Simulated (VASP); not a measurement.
The system is PrMo2.

```xyz
3
Lattice="3.1183 0.0000 0.0000 0.0000 3.1183 0.0000 0.0000 0.0000 5.9410" Properties=species:S:1:pos:R:3 pbc="T T T"
Pr    0.0000    0.0000    0.0000
Mo    1.5591    1.5591    4.3286
Mo    1.5591    1.5591    1.6124
```

The cell was generated, and may not be a known phase.

| Quantity | Value |
| --- | --- |
| Program | VASP 6.6.1 |
| Task | relaxation of cell and atoms |
| Functional | PBE |
| Potentials or basis | VASP PAW PBE potentials, release 64 (Pr_3, Mo_sv), 4f in core |
| Cutoff | 500 eV |
| k mesh | 6 × 6 × 4 |
| Occupations | gaussian, width 0.1 eV |
| Spin | no spin polarisation |

At the start: pressure 20.2 GPa; volume 19.26 Å³/atom.

Task: Where does the relaxation end?

Result: Over 23 steps the energy falls by 955.6 meV/atom and the volume is 22.19 Å³/atom (+15.3 %); space group P4/mmm (No. 123, to 0.1 Å) before and after.

Step by step:
| step | energy change (eV) | largest force (eV/Å) | pressure (GPa) | volume (Å³) |
| --- | --- | --- | --- | --- |
| 1 | 0.0000 | 3.6931 | 20.24 | 57.77 |
| 2 | -1.4508 | 2.2771 | -10.22 | 80.04 |
| 3 | -1.5077 | 2.2178 | -7.48 | 73.94 |
| 4 | -1.5642 | 4.1633 | 11.51 | 68.32 |
| 5 | -1.9335 | 0.7007 | -0.22 | 70.60 |
| 6 | -1.9362 | 0.5668 | 0.29 | 70.46 |
| 7 | -1.9368 | 0.4313 | 0.78 | 70.34 |
| 8 | -1.9784 | 0.1876 | 0.87 | 71.03 |
| 9 | -2.0371 | 1.4135 | 2.21 | 73.08 |
| 10 | -2.0432 | 1.4170 | 2.14 | 73.20 |
| 11 | -2.0617 | 1.4270 | 1.95 | 73.54 |
| 12 | -2.0998 | 1.4504 | 1.55 | 74.22 |
| 13 | -2.1689 | 1.6132 | 0.57 | 75.55 |
| 14 | -2.2161 | 2.3741 | -1.16 | 78.11 |
| 15 | -2.3013 | 1.6894 | -3.07 | 78.54 |
| 16 | -2.4052 | 0.2434 | -7.59 | 79.60 |
| 17 | -2.4936 | 0.2647 | -7.07 | 77.99 |
| 18 | -2.7173 | 0.2538 | -4.92 | 73.20 |
| 19 | -2.8229 | 0.0551 | 3.34 | 63.84 |
| 20 | -2.8616 | 0.1553 | -0.95 | 67.70 |
| 21 | -2.8667 | 0.0904 | -0.04 | 66.74 |
| 22 | -2.8665 | 0.0741 | 0.22 | 66.49 |
| 23 | -2.8668 | 0.0236 | 0.02 | 66.58 |

Final structure:
```
Pr Mo
1.0
     3.01267    0.00000    0.00000
     0.00000    3.01267    0.00000
     0.00000    0.00000    7.33574
Pr Mo
1 2
Direct
  0.00000 0.00000 0.00000
  0.50000 0.50000 0.65001
  0.50000 0.50000 0.34999
```

Caveat: the volume moved by over 15 % at a fixed basis, so the end points are rough.

The PBE cell relaxation behind this (3 atoms in its input) took 13 min of wall time on one MPI rank of AMD EPYC 7R43 (Zen 3). Command: `mpirun -np 1 vasp_std > vasp.out`. The host was shared with other jobs, which can slow a run.
